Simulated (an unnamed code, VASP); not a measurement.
**Two plane-wave programs on InAg2**

```xyz
3
Lattice="3.2682 0.0000 0.0000 -1.6341 2.8304 0.0000 0.0000 0.0000 6.7027" Properties=species:S:1:pos:R:3 pbc="T T T"
In    0.0000    0.0000    0.0000
Ag    0.0000    1.8869    2.2674
Ag    1.6341    0.9435    4.4353
```

Alike in both runs: task relaxation of cell and atoms; functional PBE; k mesh 6 × 6 × 4; occupations gaussian, width 0.1 eV; no spin polarisation.

```csv
,VASP,unnamed code
version,VASP 6.6.1,unnamed code
potentials or method,"VASP PAW PBE potentials, release 64 (In_d, Ag)","scalar-relativistic, plane waves, PAW"
plane-wave cutoff (eV),600,420
valence electrons in the cell,35,51
```

The unnamed code gave:

```
gap on the k mesh at the Fermi level, each at its own relaxed structure (eV)  : none
relaxed volume (Å³/atom)                                                      : 20.46
relaxed length of the cell vector where the two differ most in proportion (Å) : 3.251
```

What did VASP give for the same quantities?

gap on the k mesh at the Fermi level, each at its own relaxed structure (eV): none; relaxed volume (Å³/atom): 20.52; relaxed length of the cell vector where the two differ most in proportion (Å): 3.259.

A gap of «none» marks a metal or a gap that the smearing closes. VASP's potentials hold 35 valence electrons a cell and the unnamed code's 51, so a difference there can come from the potentials and not from the codes.

The k mesh is coarse, so the values compare programs but aren't converged.

Run times:

- unnamed code: 17 s of wall time on 1 thread of an Intel Xeon at 2.5 GHz (Skylake/Cascade Lake), started by `dft run input.yaml --threads 1 --pin off --max-ram 2560MiB --backend cpu --events-out ev --progress --plain --runs-dir out`.

Each run was timed once on a host shared with other jobs, which can slow it. The unnamed code's time covers its whole relaxation, of 3 steps. The unnamed code was a development build.
